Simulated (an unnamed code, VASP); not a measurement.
# Two plane-wave programs on ZnS

```xyz
4
Lattice="3.8067 0.0000 0.0000 -1.9034 3.2967 0.0000 0.0000 0.0000 6.2457" Properties=species:S:1:pos:R:3 pbc="T T T"
Zn    0.0000    2.1978    0.2587
Zn    1.9034    1.0989    3.1565
S     0.0000    2.1978    2.3710
S     1.9034    1.0989    5.4938
```

Alike in both runs: task single point; functional r2SCAN; k mesh 6 × 6 × 4; occupations gaussian, width 0.05 eV; no spin polarisation.

|  | VASP | unnamed code |
| --- | --- | --- |
| version | VASP 6.6.1 | unnamed code |
| potentials or method | VASP PAW PBE potentials, release 64 (Zn, S) | scalar-relativistic, plane waves, PAW |
| plane-wave cutoff (eV) | 520 | 500 |
| valence electrons in the cell | 36 | 36 |

|  | VASP | unnamed code | unnamed code less VASP |
| --- | --- | --- | --- |
| gap on the k mesh at the Fermi level (eV) | 2.53 | 2.53 | -0.004 |
| least direct gap on the mesh (eV) | 2.53 | 2.53 | -0.004 |
| pressure (GPa) | 1.2 | 1.1 | -0.10 |
| traceless stress, the component that is largest in VASP (GPa) | 4.79 | 4.75 | -0.041 |
| rms of the force components (eV/Å) | 0.957 | 0.947 | -0.0104 |

VASP's potentials were made for PBE, not for r2SCAN. Atom by atom the forces differ by 0.011 eV/Å (rms over components).

How long it took:

|  | VASP | unnamed code |
| --- | --- | --- |
| wall time | not given | 6.2 s |
| run on | 1 core | 2 threads |
| processor | Intel Xeon 6975P-C (Granite Rapids) | Arm Neoverse V2 |
| launch command | `mpirun -np 1 vasp_std > vasp.out` | `dft run input.yaml --threads 2 --pin off --max-ram 5120MiB --backend cpu --events-out ev --progress --plain --runs-dir out` |

Each time is that of a single run on a host shared with other jobs, which can slow it. A time includes anything else that the run computed. The unnamed code was a development build. These times show the scale of the cost.
